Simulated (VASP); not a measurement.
# LiBr (Fm-3m) in VASP: further runs

LiBr is run at these levels: HSE06; tasks: single point.

Program: VASP 6.6.1. These are calculated values, not measurements. Logs are shortened: lines on timing, memory, paths and dates and some standing lists are left out, and cuts for length are marked.

## 1. The cell of the first run

It takes space group Fm-3m (No. 225, cubic). Conventional cell: a = 5.534 Å, b = 5.534 Å, c = 5.534 Å, α = 90.00°, β = 90.00°, γ = 90.00°. Li (site symmetry m-3m) has 6 Br at 2.77 Å within 3.6 Å. Within 3.6 Å of Br (site symmetry m-3m) lie 6 Li at 2.77 Å.

## 2. Single point, HSE06 (strain +1.0%)

POSCAR reads:

```
LiBr
1.0
    0.0000000000      2.7669606940      2.7669606940
    2.7669606940      0.0000000000      2.7669606940
    2.7669606940      2.7669606940      0.0000000000
Li Br
1 1
Direct
    0.0000000000      0.0000000000      0.0000000000
    0.5000000000      0.5000000000      0.5000000000
```

INCAR.step1 reads:

```
SYSTEM = LiBr
PREC     = Accurate       ! precision mode
ENCUT    = 650            ! plane-wave cutoff, eV
EDIFF    = 1E-5           ! SCF threshold, eV
ISMEAR   = 0              ! smearing method
SIGMA    = 0.01           ! smearing width, eV
LREAL    = .False.        ! projectors in reciprocal space
LASPH    = .True.         ! aspherical terms in the spheres
NELM     = 120            ! most SCF steps
ALGO     = Normal         ! electronic algorithm
ISIF     = 2              ! what is computed and relaxed
LWAVE    = .True.         ! write WAVECAR
LCHARG   = .False.        ! write CHGCAR
NBANDS   = 12             ! bands
GGA      = PE             ! functional
GGA_COMPAT= .False.
```

INCAR.step2 reads:

```
SYSTEM = LiBr
PREC     = Accurate       ! precision mode
ENCUT    = 650            ! plane-wave cutoff, eV
EDIFF    = 1E-6           ! SCF threshold, eV
ISMEAR   = 0              ! smearing method
SIGMA    = 0.01           ! smearing width, eV
LREAL    = .False.        ! projectors in reciprocal space
LASPH    = .True.         ! aspherical terms in the spheres
NELM     = 120            ! most SCF steps
ALGO     = Normal         ! electronic algorithm
ISIF     = 2              ! what is computed and relaxed
LWAVE    = .False.        ! write WAVECAR
LCHARG   = .False.        ! write CHGCAR
GGA      = PE             ! functional
LHFCALC  = .True.         ! exact exchange
HFSCREEN = 0.2079         ! screening, 1/A
PRECFOCK = Normal       
NBANDS   = 12             ! bands
ISTART   = 1            
GGA_COMPAT= .False.
```

KPOINTS reads:

```
regular mesh
0
Gamma
  6 6 6
  0 0 0
```

Potentials or basis: VASP PAW PBE potentials, release 64 (Li_sv, Br).

Started as:

```console
cat potpaw_PBE.64/Li_sv/POTCAR potpaw_PBE.64/Br/POTCAR > POTCAR
cp INCAR.step1 INCAR
mpirun -np 1 vasp_std > vasp.out
cp INCAR.step2 INCAR
mpirun -np 1 vasp_std > vasp.out
```

OUTCAR:

```text
SYSTEM = LiBr
   PREC = Accurate
   ENCUT = 650
   EDIFF = 1E-6
   ISMEAR = 0
   LREAL = .False.
   LASPH = .True.
   NELM = 120
   ISIF = 2
   GGA = PE
   LHFCALC = .True.
   HFSCREEN = 0.2079
   PRECFOCK = Normal
   ISTART = 1

 ion  position               nearest neighbor table
   1  0.000  0.000  0.000-
   2  0.500  0.500  0.500-

  LATTYP: Found a face centered cubic cell.
 ALAT       =     5.5339213880

  Lattice vectors:

 A1 = (   0.0000000000,   2.7669606940,   2.7669606940)
 A2 = (   2.7669606940,   0.0000000000,   2.7669606940)
 A3 = (   2.7669606940,   2.7669606940,   0.0000000000)

Analysis of symmetry for initial positions (statically):
=====================================================================
 Subroutine PRICEL returns:
 Original cell was already a primitive cell.

 Routine SETGRP: Setting up the symmetry group for a
 face centered cubic supercell.

 Subroutine GETGRP returns: Found 48 space group operations
 (whereof 48 operations were pure point group operations)
 out of a pool of 48 trial point group operations.

The static configuration has the point symmetry O_h .

Analysis of symmetry for dynamics (positions and initial velocities):
=====================================================================
 Subroutine PRICEL returns:
 Original cell was already a primitive cell.

 Routine SETGRP: Setting up the symmetry group for a
 face centered cubic supercell.

 Subroutine GETGRP returns: Found 48 space group operations
 (whereof 48 operations were pure point group operations)
 out of a pool of 48 trial point group operations.

The dynamic configuration has the point symmetry O_h .

 Subroutine INISYM returns: Found 48 space group operations
 (whereof 48 operations are pure point group operations),
 and found     1 'primitive' translations

----------------------------------------------------------------------------------------

                                     Primitive cell

  volume of cell :      42.3681

  direct lattice vectors                    reciprocal lattice vectors
     0.000000000  2.766960694  2.766960694    -0.180703687  0.180703687  0.180703687
     2.766960694  0.000000000  2.766960694     0.180703687 -0.180703687  0.180703687
     2.766960694  2.766960694  0.000000000     0.180703687  0.180703687 -0.180703687

  length of vectors
     3.913073340  3.913073340  3.913073340     0.312987968  0.312987968  0.312987968

  position of ions in fractional coordinates (direct lattice)
     0.000000000  0.000000000  0.000000000
     0.500000000  0.500000000  0.500000000

  ion indices of the primitive-cell ions
   primitive index   ion index
                 1           1
                 2           2

----------------------------------------------------------------------------------------

 KPOINTS: regular mesh

Automatic generation of k-mesh.
 Grid dimensions read from file:
 generate k-points for:    6    6    6

 Generating k-lattice:

  Cartesian coordinates                     Fractional coordinates (reciprocal lattice)
    -0.030117281  0.030117281  0.030117281     0.166666667  0.000000000  0.000000000
     0.030117281 -0.030117281  0.030117281     0.000000000  0.166666667  0.000000000
     0.030117281  0.030117281 -0.030117281     0.000000000  0.000000000  0.166666667

  Length of vectors
     0.052164661  0.052164661  0.052164661

  Shift w.r.t. Gamma in fractional coordinates (k-lattice)
     0.000000000  0.000000000  0.000000000

 Subroutine IBZKPT returns following result:
 ===========================================

 Found     16 irreducible k-points:

 Following reciprocal coordinates:
            Coordinates               Weight
  0.000000  0.000000  0.000000      1.000000
  0.166667  0.000000  0.000000      8.000000
  0.333333  0.000000  0.000000      8.000000
  0.500000  0.000000  0.000000      4.000000
  0.166667  0.166667  0.000000      6.000000
  0.333333  0.166667  0.000000     24.000000
[... 8 lines left out ...]
 -0.333333  0.333333  0.166667     24.000000
 -0.333333  0.500000  0.166667     12.000000
   k-points           NKPTS =     16   k-points in BZ     NKDIM =    216   number of bands    NBANDS=     12
   number of dos      NEDOS =    301   number of ions     NIONS =      2
   total plane-waves  NPLWV =  46656
   dimension x,y,z NGX =    36 NGY =   36 NGZ =   36
   dimension x,y,z NGXF=    72 NGYF=   72 NGZF=   72
   ions per type =               1   1
   NGX,Y,Z   is equivalent  to a cutoff of  15.29, 15.29, 15.29 a.u.
   NGXF,Y,Z  is equivalent  to a cutoff of  30.59, 30.59, 30.59 a.u.
 SYSTEM =  LiBr
   PREC   = accura    normal or accurate (medium, high low for compatibility)
   ISTART =      1    job   : 0-new  1-cont  2-samecut
   ICHARG =      0    charge: 1-file 2-atom 10-const
   ISPIN  =      1    spin polarized calculation?
   LNONCOLLINEAR =      F non collinear calculations
   LSORBIT =      F    spin-orbit coupling
   LASPH  =      T    aspherical Exc in radial PAW
   ENCUT  =  650.0 eV  47.77 Ry    6.91 a.u.   8.13  8.13  8.13*2*pi/ulx,y,z
   NELM   =    120;   NELMIN=  2; NELMDL=  0     # of ELM steps
   EDIFF  = 0.1E-05   stopping-criterion for ELM
   LREAL  =      F    real-space projection
   EDIFFG = 0.1E-04   stopping-criterion for IOM
   NSW    =      0    number of steps for IOM
   IBRION =     -1    ionic relax: 0-MD 1-quasi-New 2-CG
   NFREE  =      0    steps in history (QN), initial steepest desc. (CG)
   ISIF   =      2    stress and relaxation
   ISYM   =      3    0-nonsym 1-usesym 2-fastsym
   POTIM  = 0.5000    time-step for ionic-motion
   TEBEG  =    0.0;   TEEND  =   0.0 temperature during run
   PSTRESS=    0.0 pullay stress
   NELECT =      10.0000    total number of electrons
   NUPDOWN=      -1.0000    fix difference up-down
   EMIN   =  10.00;   EMAX   =-10.00  energy-range for DOS
   EFERMI =   0.00;   METHOD = LEGACY
   ISMEAR =     0;   SIGMA  =   0.01  broadening in eV -4-tet -1-fermi 0-gaus
   EFERMI_NEDOS =   21; number of points for ismear=-14 and -15
   IALGO  =     38    algorithm
   IMIX   =      1    mixing-type and parameters
     AMIX     =   0.40;   BMIX     =  1.00
     AMIX_MAG =   1.60;   BMIX_MAG =  1.00
  volume/ion in A,a.u.               =      21.18       142.96
  Fermi-wavevector in a.u.,A,eV,Ry     =   1.011724  1.911880 13.926712  1.023584
  Thomas-Fermi vector in A             =   2.144790
   LORBIT       =      0    0 simple, 1 ext, 2 COOP (PROOUT), +10 PAW based schemes
   GGA     = PE    functional components
   LHFCALC =     T    Hartree Fock is set to
   PRECFOCK=normal    Normal, Fast or Accurate (Low or Medium for compatibility)
   ENCUT4O =  -1.0   cutoff for four orbital integrals eV
   NKREDX  =     1    reduce k-point grid by
   NKREDY  =     1    reduce k-point grid by
   NKREDZ  =     1    reduce k-point grid by
   AEXX    =    0.2500 exact exchange contribution
   HFSCREEN=    0.2079 screening length (either q_TF or 0.3 A-1)
   HFSCREENC=   0.2079 screening length for correlation (either q_TF or 0.3 A-1)
   ENCUTFOCK=  -1.0 apply spherical cutoff to Coloumb kernel
   IVDW    =     0    specifies the selected vdW correction
   LEPSILON=     F    determine dielectric tensor
   LRPA    =     F    only Hartree local field effects (RPA)
 non-spin polarized calculation
 Gauss-broadening in eV      SIGMA  =   0.01
  energy-cutoff  :      650.00
  volume of cell :       42.37
 maximum number of plane-waves:      1639
 NGX is ok and might be reduce to    36

 number of electron      10.0000000 magnetization

 Free energy of the ion-electron system (eV)
  ---------------------------------------------------
  ext. energy  EPLUGINS =         0.00000000
  ---------------------------------------------------
  free energy    TOTEN  =        -7.59891693 eV

  energy without entropy =       -7.59891693  energy(sigma->0) =       -7.59891693

 E-fermi :  -0.5567     XC(G=0):  -6.9714

 val. band max:       -0.6475727859   @ k =   0.0000   0.0000   0.0000
 cond. band min:       5.4215364207   @ k =   0.0000   0.0000   0.0000
 fundamental gap:      6.0691092066
 Fermi energy:        -0.5567238410

 k-point     1 :       0.0000    0.0000    0.0000
  band No.  band energies     occupation
      1     -47.9694      2.00000
      2     -15.1677      2.00000
      3      -0.6476      2.00000
      4      -0.6476      2.00000
      5      -0.6476      2.00000
      6       5.4215      0.00000
      7      11.1438      0.00000
      8      11.1438      0.00000
      9      11.1438      0.00000
     10      13.0154      0.00000
     11      13.0154      0.00000
     12      13.0154      0.00000

 k-point     2 :       0.1667    0.0000    0.0000
  band No.  band energies     occupation
      1     -47.9689      2.00000
      2     -15.0504      2.00000
      3      -1.6093      2.00000
      4      -0.7232      2.00000
      5      -0.7232      2.00000
      6       6.2212      0.00000
      7      10.1860      0.00000
      8      10.6423      0.00000
      9      10.6423      0.00000
     10      12.2757      0.00000
     11      12.2757      0.00000
     12      13.4766      0.00000

 k-point     3 :       0.3333    0.0000    0.0000
  band No.  band energies     occupation
      1     -47.9685      2.00000
      2     -14.7982      2.00000
      3      -3.0635      2.00000
      4      -0.8632      2.00000
      5      -0.8632      2.00000
      6       6.3977      0.00000
      7       9.2542      0.00000
      8       9.2542      0.00000
      9      11.1706      0.00000
     10      13.9922      0.00000
     11      14.2007      0.00000
     12      14.2007      0.00000
[... 166 lines left out ...]
 k-point    15 :      -0.3333    0.3333    0.1667
  band No.  band energies     occupation
      1     -47.9678      2.00000
      2     -14.5154      2.00000
      3      -3.1636      2.00000
      4      -2.4702      2.00000
      5      -1.5109      2.00000
      6       8.2710      0.00000
      7       8.4776      0.00000
      8      10.3576      0.00000
      9      10.7195      0.00000
     10      13.9523      0.00000
     11      14.7533      0.00000
     12      17.8247      0.00000

 k-point    16 :      -0.3333    0.5000    0.1667
  band No.  band energies     occupation
      1     -47.9677      2.00000
      2     -14.4633      2.00000
      3      -3.2841      2.00000
      4      -2.3946      2.00000
      5      -1.8329      2.00000
      6       7.7246      0.00000
      7       8.8689      0.00000
      8      10.4731      0.00000
      9      11.1957      0.00000
     10      13.8760      0.00000
     11      16.0564      0.00000
     12      18.0951      0.00000

------------------------ aborting loop because EDIFF is reached ----------------------------------------

  FORCE on cell =-STRESS in cart. coord.  units (eV):
  Direction    XX          YY          ZZ          XY          YZ          ZX
  --------------------------------------------------------------------------------------
  -------------------------------------------------------------------------------------
  Total       -0.2482854     -0.2482854     -0.2482854      0.0000000     -0.0000000     -0.0000000
  in kB       -9.3890749     -9.3890749     -9.3890749      0.0000000     -0.0000000     -0.0000000
  external PRESSURE =      -9.3890749 kB  Pullay stress =       0.0000000 kB

 VOLUME and BASIS-vectors are now :
 -----------------------------------------------------------------------------
  energy-cutoff  :      650.00
  volume of cell :       42.37
      direct lattice vectors                 reciprocal lattice vectors
     0.000000000  2.766960694  2.766960694    -0.180703687  0.180703687  0.180703687
     2.766960694  0.000000000  2.766960694     0.180703687 -0.180703687  0.180703687
     2.766960694  2.766960694  0.000000000     0.180703687  0.180703687 -0.180703687

 POSITION                                       TOTAL-FORCE (eV/Angst)
 -----------------------------------------------------------------------------------
      0.00000      0.00000      0.00000         0.000000      0.000000      0.000000
      2.76696      2.76696      2.76696        -0.000000     -0.000000     -0.000000
 -----------------------------------------------------------------------------------
    total drift:                                0.000001      0.000001      0.000001

  FREE ENERGIE OF THE ION-ELECTRON SYSTEM (eV)
  ---------------------------------------------------
  free  energy   TOTEN  =        -7.5989169315 eV

  energy  without entropy=       -7.5989169315  energy(sigma->0) =       -7.59891693
```

It took 41 min on 1 thread of Intel Xeon Platinum 8259CL at 2.50GHz (Skylake/Cascade Lake), shared host; peak memory 0.33 GiB.

What came out:

| Quantity | Value |
| --- | --- |
| Free energy | -7.5989 eV |
| Pressure | -0.9 GPa |
| Band gap on the k mesh | 6.07 eV |

Caveat: the cell differs from its parent crystal (strain +1.0%); the PAW data sets were made with another functional, which shifts forces and pressure a little.

## 3. Single point, HSE06 (strain +4.0%)

POSCAR reads:

```
LiBr
1.0
    0.0000000000      2.8491476453      2.8491476453
    2.8491476453      0.0000000000      2.8491476453
    2.8491476453      2.8491476453      0.0000000000
Li Br
1 1
Direct
    0.0000000000      0.0000000000      0.0000000000
    0.5000000000      0.5000000000      0.5000000000
```

INCAR.step1 reads:

```
SYSTEM = LiBr
PREC = Accurate ; ENCUT = 650
EDIFF = 1E-5 ; ISMEAR = 0
SIGMA = 0.01 ; LREAL = .FALSE.
LASPH = .TRUE. ; NELM = 120
ALGO = Normal ; ISIF = 2
LWAVE = .TRUE. ; LCHARG = .FALSE.
NBANDS = 12 ; GGA = PE
GGA_COMPAT = .FALSE.
```

INCAR.step2 reads:

```
SYSTEM = LiBr
PREC = Accurate ; ENCUT = 650
EDIFF = 1E-6 ; ISMEAR = 0
SIGMA = 0.01 ; LREAL = .FALSE.
LASPH = .TRUE. ; NELM = 120
ALGO = Normal ; ISIF = 2
LWAVE = .FALSE. ; LCHARG = .FALSE.
GGA = PE ; LHFCALC = .TRUE.
HFSCREEN = 0.2079 ; PRECFOCK = Normal
NBANDS = 12 ; ISTART = 1
GGA_COMPAT = .FALSE.
```

KPOINTS reads:

```
Automatic mesh
0
G
  6 6 6
  0 0 0
```

Potentials or basis: VASP PAW PBE potentials, release 64 (Li_sv, Br).

Started as:

```console
cat potpaw_PBE.64/Li_sv/POTCAR potpaw_PBE.64/Br/POTCAR > POTCAR
cp INCAR.step1 INCAR
mpirun -np 1 vasp_std > vasp.out
cp INCAR.step2 INCAR
mpirun -np 1 vasp_std > vasp.out
```

Wall time 41 min (1 thread of Intel Xeon Platinum 8259CL at 2.50GHz (Skylake/Cascade Lake), shared host); peak memory 0.33 GiB.

It converged, with:

| Item | Value |
| --- | --- |
| Free energy | -7.5564 eV |
| Pressure | -2.6 GPa |
| Band gap on the k mesh | 5.70 eV |

Levels at points of the mesh, in eV from the valence-band top:
```csv
k point,band 2,band 3,band 4,band 5,band 6,band 7,band 8,band 9
"(0.00, 0.00, 0.00)",-14.23,0.00,0.00,0.00,5.70,11.70,11.70,11.70
"(0.50, 0.00, 0.00)",-13.83,-2.65,-0.24,-0.24,6.74,9.35,9.35,12.24
"(0.50, 0.50, 0.00)",-13.67,-2.60,-1.02,-1.02,7.29,8.40,12.25,13.25
```

Caveat: the cell differs from its parent crystal (strain +4.0%); the PAW data sets were made with another functional, which shifts forces and pressure a little.
